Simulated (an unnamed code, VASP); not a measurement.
# TiTe2 in VASP and in the unnamed code

```
Ti Te
1.0
     5.31017    0.00000    0.00000
    -2.65509    4.59874    0.00000
     0.00000    0.00000    5.91423
Ti Te
2 4
Direct
  0.33333 0.66667 0.25000
  0.66667 0.33333 0.75000
  0.00000 0.00000 0.00000
  0.00000 0.00000 0.50000
  0.33333 0.66667 0.75000
  0.66667 0.33333 0.25000
```

Alike in both runs: task single point; functional PBE; k mesh 6 × 6 × 4; occupations gaussian, width 0.1 eV; collinear spin.

```csv
,VASP,unnamed code
version,VASP 6.6.1,unnamed code
potentials or method,"VASP PAW PBE potentials, release 64 (Ti_sv, Te)","scalar-relativistic, plane waves, PAW"
plane-wave cutoff (eV),520,420
valence electrons in the cell,48,88
```

|  | VASP | unnamed code | unnamed code less VASP |
| --- | --- | --- | --- |
| gap on the k mesh at the Fermi level (eV) | none | none | - |
| pressure (GPa) | 0.7 | 0.7 | -0.01 |
| net moment per atom (μB) | 0.32 | 0.32 | -0.002 |
| size of the moment on the site where the two differ most (μB) | 0.92 | 0.95 | +0.037 |

Site moments also hang on the region over which each program counts them. A gap of «none» marks a metal or a gap that the smearing closes. With one functional, cell and mesh, what is left measures potentials, basis and numerics. VASP's potentials hold 48 valence electrons a cell and the unnamed code's 88, so a difference there can come from the potentials and not from the codes.

Spin-orbit coupling is off throughout.

Run times:

- unnamed code: 25 s of wall time on 1 thread of an Intel Xeon 6975P-C (Granite Rapids), started by `dft run input.yaml --threads 1 --pin off --max-ram 2560MiB --backend cpu --events-out ev --progress --plain --runs-dir out`.

Each run was timed once on a host shared with other jobs, which can slow it. A run may also have computed things that aren't shown. The unnamed code was a development build. These times show the scale of the cost.
